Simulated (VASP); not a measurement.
B64SbN63 (a cell with a defect):

```
B N Sb
1.0
     9.95338    0.00000    0.00000
    -4.97669    8.61988    0.00000
     0.00000    0.00000   12.99097
B N Sb
64 63 1
Direct
  0.08327 0.16704 0.11907
  0.16559 0.08448 0.36716
  0.08313 0.16428 0.65095
  0.16718 0.08349 0.88339
  0.08316 0.41698 0.11594
  0.16557 0.33382 0.34773
  0.08372 0.41562 0.64793
  0.16731 0.33359 0.88083
  0.08328 0.66701 0.11914
  0.16562 0.58491 0.34814
  0.08319 0.66663 0.65035
  0.16731 0.58358 0.88075
  0.08332 0.91705 0.12240
  0.16561 0.83423 0.36751
  0.08476 0.91629 0.64468
  0.16717 0.83354 0.88328
  0.33334 0.16705 0.11921
  0.41545 0.08429 0.36829
  0.33435 0.16428 0.65013
  0.41712 0.08349 0.88270
  0.33316 0.41677 0.11260
  0.41488 0.33380 0.34763
  0.32581 0.39832 0.62965
  0.41713 0.33359 0.88078
  0.33316 0.66720 0.11251
  0.41547 0.58433 0.32329
  0.32596 0.67518 0.63068
  0.41718 0.58353 0.87961
  0.33335 0.91708 0.11917
  0.41492 0.83422 0.34806
  0.33443 0.91787 0.65043
  0.41713 0.83340 0.88082
  0.58335 0.16707 0.12071
  0.66518 0.08363 0.36836
  0.58478 0.16625 0.64232
  0.66718 0.08349 0.88223
  0.58338 0.41698 0.11612
  0.66515 0.33469 0.36830
  0.58532 0.41574 0.64813
  0.66718 0.33353 0.88207
  0.58359 0.66720 0.11266
  0.66603 0.58495 0.34751
  0.60280 0.67531 0.62999
  0.66712 0.58358 0.88083
  0.58338 0.91720 0.11599
  0.66602 0.83427 0.34755
  0.58545 0.91736 0.64825
  0.66712 0.83340 0.88093
  0.83330 0.16706 0.12056
  0.91554 0.08429 0.36811
  0.83485 0.16622 0.64321
  0.91721 0.08350 0.88288
  0.83330 0.41701 0.12069
  0.91621 0.33466 0.36843
  0.83481 0.41627 0.64226
  0.91722 0.33353 0.88217
  0.83332 0.66702 0.11922
  0.91554 0.58439 0.36824
  0.83678 0.66669 0.65028
  0.91722 0.58359 0.88269
  0.83332 0.91709 0.11910
  0.91534 0.83424 0.36706
  0.83679 0.91795 0.65116
  0.91723 0.83354 0.88345
  0.08273 0.16833 0.36423
  0.16663 0.08379 0.12162
  0.08388 0.16676 0.88279
  0.16765 0.08233 0.64623
  0.08285 0.41793 0.35513
  0.16634 0.33356 0.11441
  0.08386 0.41681 0.88115
  0.16474 0.32962 0.65215
  0.08275 0.66741 0.36468
  0.16635 0.58367 0.11442
  0.08387 0.66688 0.88261
  0.16474 0.58281 0.65323
  0.08219 0.91762 0.37275
  0.16664 0.83372 0.12164
  0.08390 0.91682 0.88425
  0.16777 0.83330 0.64622
  0.33240 0.16835 0.36428
  0.41667 0.08377 0.12112
  0.33385 0.16676 0.88269
  0.41850 0.08318 0.64621
  0.33085 0.41498 0.32732
  0.41668 0.33357 0.11457
  0.33392 0.41687 0.87995
  0.41810 0.32972 0.65279
  0.33090 0.66891 0.32797
  0.41659 0.58376 0.11000
  0.33392 0.66680 0.88007
  0.33242 0.91708 0.36469
  0.41669 0.83401 0.11448
  0.33384 0.91685 0.88266
  0.41826 0.83634 0.65347
  0.58213 0.16759 0.37172
  0.66664 0.08379 0.12048
  0.58391 0.16683 0.88223
  0.66829 0.08316 0.64152
  0.58186 0.41797 0.35495
  0.66664 0.33373 0.12059
  0.58391 0.41680 0.88112
  0.66820 0.33286 0.64139
  0.58485 0.66896 0.32712
  0.66680 0.58368 0.11459
  0.58384 0.66679 0.88002
  0.67135 0.58295 0.65305
  0.58191 0.91700 0.35497
  0.66680 0.83402 0.11447
  0.58391 0.91686 0.88127
  0.67146 0.83636 0.65261
  0.83226 0.16756 0.37185
  0.91659 0.08378 0.12091
  0.83388 0.16684 0.88253
  0.91787 0.08321 0.64887
  0.83224 0.41771 0.37172
  0.91657 0.33372 0.12044
  0.83389 0.41681 0.88220
  0.91791 0.33278 0.64133
  0.83148 0.66743 0.36415
  0.91659 0.58369 0.12109
  0.83396 0.66687 0.88277
  0.91789 0.58256 0.64620
  0.83150 0.91710 0.36408
  0.91658 0.83373 0.12164
  0.83396 0.91684 0.88288
  0.91873 0.83341 0.64635
  0.41817 0.58341 0.52350
```

Base run:

| Property | Result |
| --- | --- |
| Program | VASP 6.6.1 |
| Functional | HSE06 |
| Potentials or basis | VASP PAW PBE potentials, release 64 (B, N, Sb) |
| Cutoff | 520 eV |
| k mesh | 1 × 1 × 1, shifted |
| Occupations | fermi-dirac, width 0.01 eV |
| Spin | no spin polarisation |

Its results: band gap on the k mesh 4.11 eV; pressure 5.2 GPa; largest force 0.442 eV/Å.

The run is repeated on the same cell with these changes: functional from HSE06 to r2SCAN; cutoff from 520 eV to 580 eV. What comes out?

Band gap on the k mesh 3.42 eV; pressure 6.8 GPa; largest force 0.243 eV/Å.

Caveats: the PAW data sets were made with another functional, which shifts forces and pressure a little; spin-orbit coupling is left out, which moves the levels of the heavy elements.

A k mesh can miss the band edges.

Wall time of the runs with 128 atoms in the input: r2SCAN single point, 32 min; HSE06 single point, 57 min. They ran on 4 MPI ranks of AMD EPYC 7571. Launch command: `mpirun -np 4 vasp_std > vasp.out`. Each time covers all that its run computed. The hosts were shared with other jobs.
